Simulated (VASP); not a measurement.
# SnHSe in VASP: notebook

Runs on SnHSe. Level: PBE. Tasks: single point.

Program: VASP 6.6.1. These are calculated values, not measurements. Logs are shortened: lines on timing, memory, paths and dates and some standing lists are left out, and cuts for length are marked.

## 1. The cell of the first run

The cell holds a wire or tube with vacuum around it, 12 atoms: a = 17.300 Å, b = 10.900 Å, c = 6.780 Å, α = 90.00°, β = 90.00°, γ = 90.00°.

## 2. Single point, PBE

File INCAR:

```
SYSTEM = SnHSe
  PREC = Accurate
  ENCUT = 520
  EDIFF = 1E-7
  ISMEAR = 0
  SIGMA = 0.05
  LREAL = .FALSE.
  LASPH = .TRUE.
  NELM = 60
  ALGO = Normal
  ISIF = 2
  LWAVE = .FALSE.
  LCHARG = .FALSE.
  GGA = PE
  NBANDS = 54
```

File KPOINTS:

```
Automatic mesh
0
G
  1 1 5
  0 0 0
```

File POSCAR:

```
SnHSe
1.0
   17.3000000000      0.0000000000      0.0000000000
    0.0000000000     10.9000000000      0.0000000000
    0.0000000000      0.0000000000      6.7797015376
Sn Se H
4 4 4
Direct
    0.5565644871      0.4286591373      0.3333333333
    0.6696934613      0.4286591373      0.8333333333
    0.3303065387      0.4286591373      0.3333333333
    0.4434355129      0.4286591373      0.8333333333
    0.6696934613      0.5713408627      0.1666666667
    0.4434355129      0.5713408627      0.1666666667
    0.5565644871      0.5713408627      0.6666666667
    0.3303065387      0.5713408627      0.6666666667
    0.7406223689      0.5181168468      0.7288376931
    0.2593776311      0.5181168468      0.2288376931
    0.7303129346      0.4948857273      0.2559739871
    0.2696870654      0.4948857273      0.7559739871
```

Potentials or basis: VASP PAW PBE potentials, release 64 (Sn_d, Se, H).

Launch:

```sh
$ cat potpaw_PBE.64/Sn_d/POTCAR potpaw_PBE.64/Se/POTCAR potpaw_PBE.64/H/POTCAR > POTCAR
$ mpirun -np 1 vasp_std > vasp.out
```

OUTCAR:

```text
SYSTEM = SnHSe
   PREC = Accurate
   ENCUT = 520
   EDIFF = 1E-7
   ISMEAR = 0
   LREAL = .FALSE.
   LASPH = .TRUE.
   NELM = 60
   ISIF = 2
   GGA = PE

 ion  position               nearest neighbor table
   1  0.557  0.429  0.333-   6 2.74   5 2.74   7 2.74
   2  0.670  0.429  0.833-   9 1.72   7 2.74   5 2.74
   3  0.330  0.429  0.333-  10 1.72   6 2.74   8 2.74
   4  0.443  0.429  0.833-   7 2.74   8 2.74   6 2.74
   5  0.670  0.571  0.167-  11 1.47   1 2.74   2 2.74
   6  0.443  0.571  0.167-   1 2.74   3 2.74   4 2.74
   7  0.557  0.571  0.667-   4 2.74   2 2.74   1 2.74
   8  0.330  0.571  0.667-  12 1.47   4 2.74   3 2.74
   9  0.741  0.518  0.729-   2 1.72
  10  0.259  0.518  0.229-   3 1.72
  11  0.730  0.495  0.256-   5 1.47
  12  0.270  0.495  0.756-   8 1.47

  LATTYP: Found a simple orthorhombic cell.
 ALAT       =     6.7797015376
 B/A-ratio  =     1.6077403909
 C/A-ratio  =     2.5517347488

  Lattice vectors:

 A1 = (   0.0000000000,   0.0000000000,  -6.7797015376)
 A2 = (   0.0000000000,  10.9000000000,   0.0000000000)
 A3 = (  17.3000000000,   0.0000000000,   0.0000000000)

Analysis of symmetry for initial positions (statically):
=====================================================================
 Subroutine PRICEL returns:
 Original cell was already a primitive cell.

 Routine SETGRP: Setting up the symmetry group for a
 simple orthorhombic supercell.

 Subroutine GETGRP returns: Found  2 space group operations
 (whereof  1 operations were pure point group operations)
 out of a pool of  8 trial point group operations.

The static configuration has the point symmetry C_1 .
 The point group associated with its full space group is C_1h.

Analysis of symmetry for dynamics (positions and initial velocities):
=====================================================================
 Subroutine PRICEL returns:
 Original cell was already a primitive cell.

 Routine SETGRP: Setting up the symmetry group for a
 simple orthorhombic supercell.

 Subroutine GETGRP returns: Found  2 space group operations
 (whereof  1 operations were pure point group operations)
 out of a pool of  8 trial point group operations.

The dynamic configuration has the point symmetry C_1 .
 The point group associated with its full space group is C_1h.

 Subroutine INISYM returns: Found  2 space group operations
 (whereof  1 operations are pure point group operations),
 and found     1 'primitive' translations

----------------------------------------------------------------------------------------

                                     Primitive cell

  volume of cell :    1278.4483

  direct lattice vectors                    reciprocal lattice vectors
    17.300000000  0.000000000  0.000000000     0.057803468  0.000000000  0.000000000
     0.000000000 10.900000000  0.000000000     0.000000000  0.091743119  0.000000000
     0.000000000  0.000000000  6.779701538     0.000000000  0.000000000  0.147499118

  length of vectors
    17.300000000 10.900000000  6.779701538     0.057803468  0.091743119  0.147499118

  position of ions in fractional coordinates (direct lattice)
     0.556564487  0.428659137  0.333333333
     0.669693461  0.428659137  0.833333333
     0.330306539  0.428659137  0.333333333
     0.443435513  0.428659137  0.833333333
     0.669693461  0.571340863  0.166666667
     0.443435513  0.571340863  0.166666667
     0.556564487  0.571340863  0.666666667
     0.330306539  0.571340863  0.666666667
     0.740622369  0.518116847  0.728837693
     0.259377631  0.518116847  0.228837693
     0.730312935  0.494885727  0.255973987
     0.269687065  0.494885727  0.755973987

  ion indices of the primitive-cell ions
   primitive index   ion index
                 1           1
                 2           2
                 3           3
                 4           4
                 5           5
                 6           6
                 7           7
                 8           8
                 9           9
                10          10
                11          11
                12          12

----------------------------------------------------------------------------------------

 KPOINTS: Automatic mesh

Automatic generation of k-mesh.
 Grid dimensions read from file:
 generate k-points for:    1    1    5

 Generating k-lattice:

  Cartesian coordinates                     Fractional coordinates (reciprocal lattice)
     0.057803468  0.000000000  0.000000000     1.000000000  0.000000000  0.000000000
     0.000000000  0.091743119  0.000000000     0.000000000  1.000000000  0.000000000
     0.000000000  0.000000000  0.029499824     0.000000000  0.000000000  0.200000000

  Length of vectors
     0.057803468  0.091743119  0.029499824

  Shift w.r.t. Gamma in fractional coordinates (k-lattice)
     0.000000000  0.000000000  0.000000000

 Subroutine IBZKPT returns following result:
 ===========================================

 Found      3 irreducible k-points:

 Following reciprocal coordinates:
            Coordinates               Weight
  0.000000  0.000000  0.000000      1.000000
  0.000000  0.000000  0.200000      2.000000
  0.000000  0.000000  0.400000      2.000000
   k-points           NKPTS =      3   k-points in BZ     NKDIM =      3   number of bands    NBANDS=     54
   number of dos      NEDOS =    301   number of ions     NIONS =     12
   total plane-waves  NPLWV = 588000
   dimension x,y,z NGX =   140 NGY =   84 NGZ =   50
   dimension x,y,z NGXF=   280 NGYF=  168 NGZF=  100
   ions per type =               4   4   4
   NGX,Y,Z   is equivalent  to a cutoff of  13.45, 12.81, 12.26 a.u.
   NGXF,Y,Z  is equivalent  to a cutoff of  26.91, 25.62, 24.52 a.u.
 SYSTEM =  SnHSe
   PREC   = accura    normal or accurate (medium, high low for compatibility)
   ISTART =      0    job   : 0-new  1-cont  2-samecut
   ICHARG =      2    charge: 1-file 2-atom 10-const
   ISPIN  =      1    spin polarized calculation?
   LNONCOLLINEAR =      F non collinear calculations
   LSORBIT =      F    spin-orbit coupling
   LASPH  =      T    aspherical Exc in radial PAW
   ENCUT  =  520.0 eV  38.22 Ry    6.18 a.u.  32.17 20.27 12.61*2*pi/ulx,y,z
   NELM   =     60;   NELMIN=  2; NELMDL= -5     # of ELM steps
   EDIFF  = 0.1E-06   stopping-criterion for ELM
   LREAL  =      F    real-space projection
   EDIFFG = 0.1E-05   stopping-criterion for IOM
   NSW    =      0    number of steps for IOM
   IBRION =     -1    ionic relax: 0-MD 1-quasi-New 2-CG
   NFREE  =      0    steps in history (QN), initial steepest desc. (CG)
   ISIF   =      2    stress and relaxation
   ISYM   =      2    0-nonsym 1-usesym 2-fastsym
   POTIM  = 0.5000    time-step for ionic-motion
   TEBEG  =    0.0;   TEEND  =   0.0 temperature during run
   PSTRESS=    0.0 pullay stress
   NELECT =      84.0000    total number of electrons
   NUPDOWN=      -1.0000    fix difference up-down
   EMIN   =  10.00;   EMAX   =-10.00  energy-range for DOS
   EFERMI =   0.00;   METHOD = LEGACY
   ISMEAR =     0;   SIGMA  =   0.05  broadening in eV -4-tet -1-fermi 0-gaus
   EFERMI_NEDOS =   21; number of points for ismear=-14 and -15
   IALGO  =     38    algorithm
   IMIX   =      4    mixing-type and parameters
     AMIX     =   0.40;   BMIX     =  1.00
     AMIX_MAG =   1.60;   BMIX_MAG =  1.00
  volume/ion in A,a.u.               =     106.54       718.95
  Fermi-wavevector in a.u.,A,eV,Ry     =   0.660602  1.248358  5.937523  0.436396
  Thomas-Fermi vector in A             =   1.733101
   LORBIT       =      0    0 simple, 1 ext, 2 COOP (PROOUT), +10 PAW based schemes
   GGA     = PE    functional components
   LHFCALC =     F    Hartree Fock is set to
   AEXX    =    0.0000 exact exchange contribution
   IVDW    =     0    specifies the selected vdW correction
   LEPSILON=     F    determine dielectric tensor
   LRPA    =     F    only Hartree local field effects (RPA)
 non-spin polarized calculation
 Gauss-broadening in eV      SIGMA  =   0.05
  energy-cutoff  :      520.00
  volume of cell :     1278.45
 maximum number of plane-waves:     34441
 NGX is ok and might be reduce to   140

 number of electron      83.9999978 magnetization

 Free energy of the ion-electron system (eV)
  ---------------------------------------------------
  ext. energy  EPLUGINS =         0.00000000
  ---------------------------------------------------
  free energy    TOTEN  =       -43.34082101 eV

  energy without entropy =      -43.34082101  energy(sigma->0) =      -43.34082101

 E-fermi :  -3.3638     XC(G=0):  -2.7291

 val. band max:       -3.6329418887   @ k =   0.0000   0.0000   0.4000
 cond. band min:      -1.1427185009   @ k =   0.0000   0.0000   0.4000
 fundamental gap:      2.4902233879
 Fermi energy:        -3.3638229241

 k-point     1 :       0.0000    0.0000    0.0000
  band No.  band energies     occupation
      1     -24.2614      2.00000
      2     -24.2556      2.00000
      3     -24.2509      2.00000
      4     -24.2381      2.00000
      5     -24.1974      2.00000
      6     -24.1930      2.00000
[... 46 lines left out ...]
     53       0.8144      0.00000
     54       1.0448      0.00000

 k-point     2 :       0.0000    0.0000    0.2000
  band No.  band energies     occupation
      1     -24.2629      2.00000
      2     -24.2578      2.00000
      3     -24.2476      2.00000
      4     -24.2378      2.00000
      5     -24.1973      2.00000
      6     -24.1936      2.00000
[... 46 lines left out ...]
     53       1.0083      0.00000
     54       1.0193      0.00000

 k-point     3 :       0.0000    0.0000    0.4000
  band No.  band energies     occupation
      1     -24.2637      2.00000
      2     -24.2616      2.00000
      3     -24.2422      2.00000
      4     -24.2387      2.00000
      5     -24.1965      2.00000
      6     -24.1950      2.00000
[... 46 lines left out ...]
     53       0.8905      0.00000
     54       1.1272      0.00000

------------------------ aborting loop because EDIFF is reached ----------------------------------------

  FORCE on cell =-STRESS in cart. coord.  units (eV):
  Direction    XX          YY          ZZ          XY          YZ          ZX
  --------------------------------------------------------------------------------------
  -------------------------------------------------------------------------------------
  Total        1.6654143      3.0578549      2.0437143      0.0000000     -0.3769691      0.0000000
  in kB        2.0871310      3.8321657      2.5612242      0.0000000     -0.4724253      0.0000000
  external PRESSURE =       2.8268403 kB  Pullay stress =       0.0000000 kB

 VOLUME and BASIS-vectors are now :
 -----------------------------------------------------------------------------
  energy-cutoff  :      520.00
  volume of cell :     1278.45
      direct lattice vectors                 reciprocal lattice vectors
    17.300000000  0.000000000  0.000000000     0.057803468  0.000000000  0.000000000
     0.000000000 10.900000000  0.000000000     0.000000000  0.091743119  0.000000000
     0.000000000  0.000000000  6.779701538     0.000000000  0.000000000  0.147499118

 POSITION                                       TOTAL-FORCE (eV/Angst)
 -----------------------------------------------------------------------------------
      9.62857      4.67238      2.25990        -0.257367     -0.227315      0.065547
     11.58570      4.67238      5.64975        -0.572286     -0.895467      0.098313
      5.71430      4.67238      2.25990         0.572286     -0.895467      0.098313
      7.67143      4.67238      5.64975         0.257367     -0.227315      0.065547
     11.58570      6.22762      1.12995        -0.068264      0.644518     -0.022040
      7.67143      6.22762      1.12995         0.155492      0.142574      0.037850
      9.62857      6.22762      4.51980        -0.155492      0.142574      0.037850
      5.71430      6.22762      4.51980         0.068264      0.644518     -0.022040
     12.81277      5.64747      4.94130         0.531092      0.525194     -0.330055
      4.48723      5.64747      1.55145        -0.531092      0.525194     -0.330055
     12.63441      5.39425      1.73543         0.239106     -0.189503      0.150386
      4.66559      5.39425      5.12528        -0.239106     -0.189503      0.150386
 -----------------------------------------------------------------------------------
    total drift:                                0.000000      0.000672     -0.002334

  FREE ENERGIE OF THE ION-ELECTRON SYSTEM (eV)
  ---------------------------------------------------
  free  energy   TOTEN  =       -43.3408210104 eV

  energy  without entropy=      -43.3408210104  energy(sigma->0) =      -43.34082101
```

Run time: 13 min. Hardware: 1 thread of AMD EPYC 7R43 (Zen 3), shared host; peak memory 1.1 GiB.

What came out:

```yaml
Free_energy: -43.3408 eV
Largest_force: 1.067 eV/Å
Band_gap_on_the_k_mesh: 2.49 eV
```

Forces on the atoms (eV/Å):
```
Sn  -0.257 -0.227  0.066
Sn  -0.572 -0.895  0.098
Sn   0.572 -0.895  0.098
Sn   0.257 -0.227  0.066
Se  -0.068  0.645 -0.022
Se   0.155  0.143  0.038
Se  -0.155  0.143  0.038
Se   0.068  0.645 -0.022
H    0.531  0.525 -0.330
H   -0.531  0.525 -0.330
H    0.239 -0.190  0.150
H   -0.239 -0.190  0.150
```

Caveat: spin-orbit coupling is left out, which moves the levels of the heavy elements.

## 3. Single point, PBE

This run uses another cell than the first one.

File INCAR:

```
SYSTEM = SnHSe
ALGO = Normal ; EDIFF = 1E-6
ENCUT = 520 ; GGA = PE
ISIF = 2 ; ISMEAR = 0
LASPH = .True. ; LCHARG = .False.
LREAL = .False. ; LWAVE = .False.
NBANDS = 54 ; NELM = 60
PREC = Accurate ; SIGMA = 0.05
```

File KPOINTS:

```
k-points
0
Gamma
  1 1 5
  0 0 0
```

File POSCAR:

```
SnHSe
1.0
   17.3000000000      0.0000000000      0.0000000000
    0.0000000000     10.9000000000      0.0000000000
    0.0000000000      0.0000000000      6.8506144428
Sn Se H
4 4 4
Direct
    0.5606741080      0.4350594359      0.3360155570
    0.6535825661      0.4166432663      0.8521233318
    0.3464174339      0.4166432663      0.3521233318
    0.4393258920      0.4350594359      0.8360155570
    0.6706580598      0.5868022837      0.1576247486
    0.4478404503      0.5743723375      0.1724627195
    0.5521595497      0.5743723375      0.6724627195
    0.3293419402      0.5868022837      0.6576247486
    0.7325026690      0.4840089928      0.7212683594
    0.2674973310      0.4840089928      0.2212683594
    0.7352712227      0.5161162579      0.2453169639
    0.2647287773      0.5161162579      0.7453169639
```

Potentials or basis: VASP PAW PBE potentials, release 64 (Sn_d, Se, H).

Launch:

```sh
$ cat potpaw_PBE.64/Sn_d/POTCAR potpaw_PBE.64/Se/POTCAR potpaw_PBE.64/H/POTCAR > POTCAR
$ mpirun -np 1 vasp_std > vasp.out
```

OUTCAR:

```text
SYSTEM = SnHSe
   EDIFF = 1E-6
   ENCUT = 520
   GGA = PE
   ISIF = 2
   ISMEAR = 0
   LASPH = .True.
   LREAL = .False.
   NELM = 60
   PREC = Accurate

 ion  position               nearest neighbor table
   1  0.561  0.435  0.336-   6 2.72   7 2.76   5 2.80   2 3.69   3 3.71
   2  0.654  0.417  0.852-   9 1.79   7 2.75   5 2.81   1 3.69   4 3.71
   3  0.346  0.417  0.352-  10 1.79   6 2.75   8 2.81   4 3.69   1 3.71
   4  0.439  0.435  0.836-   7 2.72   6 2.76   8 2.80   3 3.69   2 3.71
   5  0.671  0.587  0.158-  11 1.48   1 2.80   2 2.81
   6  0.448  0.574  0.172-   1 2.72   3 2.75   4 2.76
   7  0.552  0.574  0.672-   4 2.72   2 2.75   1 2.76
   8  0.329  0.587  0.658-  12 1.48   4 2.80   3 2.81
   9  0.733  0.484  0.721-   2 1.79
  10  0.267  0.484  0.221-   3 1.79
  11  0.735  0.516  0.245-   5 1.48
  12  0.265  0.516  0.745-   8 1.48

  LATTYP: Found a simple orthorhombic cell.
 ALAT       =     6.8506144428
 B/A-ratio  =     1.5910981549
[... 194 lines left out ...]
      3     -24.2503      2.00000
      4     -24.2374      2.00000
      5     -24.1932      2.00000
      6     -24.1929      2.00000
[... 160 lines left out ...]
     53       0.7589      0.00000
     54       1.0447      0.00000

------------------------ aborting loop because EDIFF is reached ----------------------------------------

  FORCE on cell =-STRESS in cart. coord.  units (eV):
  Direction    XX          YY          ZZ          XY          YZ          ZX
  --------------------------------------------------------------------------------------
  -------------------------------------------------------------------------------------
  Total        0.0418696      0.0558448      0.0762084      0.0000000     -0.0297619      0.0000000
  in kB        0.0519287      0.0692614      0.0945173      0.0000000     -0.0369122      0.0000000
  external PRESSURE =       0.0719024 kB  Pullay stress =       0.0000000 kB

 VOLUME and BASIS-vectors are now :
 -----------------------------------------------------------------------------
  energy-cutoff  :      520.00
  volume of cell :     1291.82
      direct lattice vectors                 reciprocal lattice vectors
    17.300000000  0.000000000  0.000000000     0.057803468  0.000000000  0.000000000
     0.000000000 10.900000000  0.000000000     0.000000000  0.091743119  0.000000000
     0.000000000  0.000000000  6.850614443     0.000000000  0.000000000  0.145972308

 POSITION                                       TOTAL-FORCE (eV/Angst)
 -----------------------------------------------------------------------------------
      9.69966      4.74215      2.30191         0.001118     -0.031323      0.000128
     11.30698      4.54141      5.83757         0.007039     -0.020012      0.000185
      5.99302      4.54141      2.41226        -0.007039     -0.020012      0.000185
      7.60034      4.74215      5.72722        -0.001118     -0.031323      0.000128
     11.60238      6.39614      1.07983        -0.026660      0.046597     -0.016339
      7.74764      6.26066      1.18148         0.006930      0.030790     -0.003472
      9.55236      6.26066      4.60678        -0.006930      0.030790     -0.003472
      5.69762      6.39614      4.50513         0.026660      0.046597     -0.016339
     12.67230      5.27570      4.94113        -0.002048      0.001657      0.001577
      4.62770      5.27570      1.51582         0.002048      0.001657      0.001577
     12.72019      5.62567      1.68057         0.034238     -0.027710      0.017921
      4.57981      5.62567      5.10588        -0.034238     -0.027710      0.017921
 -----------------------------------------------------------------------------------
    total drift:                                0.000000      0.000700     -0.000895

  FREE ENERGIE OF THE ION-ELECTRON SYSTEM (eV)
  ---------------------------------------------------
  free  energy   TOTEN  =       -43.4928697744 eV

  energy  without entropy=      -43.4928697744  energy(sigma->0) =      -43.49286977
```

stdout:

```text
POSCAR found type information on POSCAR SnSeH
 POSCAR found :  3 types and      12 ions
 scaLAPACK will be used
 LDA part: xc-table for (Slater+PW92), standard interpolation
 POSCAR, INCAR and KPOINTS ok, starting setup
 FFT: planning ... GRIDC
 FFT: planning ... GRID_SOFT
 FFT: planning ... GRID
 WAVECAR not read
 entering main loop
```

Wall time 13 min (1 thread of AMD EPYC 7R43 (Zen 3), shared host); peak memory 1.2 GiB.

Results:

```
Free energy            : -43.4929 eV
Largest force          : 0.056 eV/Å
Band gap on the k mesh : 2.66 eV
```

Forces in eV/Å, atoms in the order of the input:
```
Sn   0.001 -0.031  0.000
Sn   0.007 -0.020  0.000
Sn  -0.007 -0.020  0.000
Sn  -0.001 -0.031  0.000
Se  -0.027  0.047 -0.016
Se   0.007  0.031 -0.003
Se  -0.007  0.031 -0.003
Se   0.027  0.047 -0.016
H   -0.002  0.002  0.002
H    0.002  0.002  0.002
H    0.034 -0.028  0.018
H   -0.034 -0.028  0.018
```

Caveat: spin-orbit coupling is left out, which moves the levels of the heavy elements.
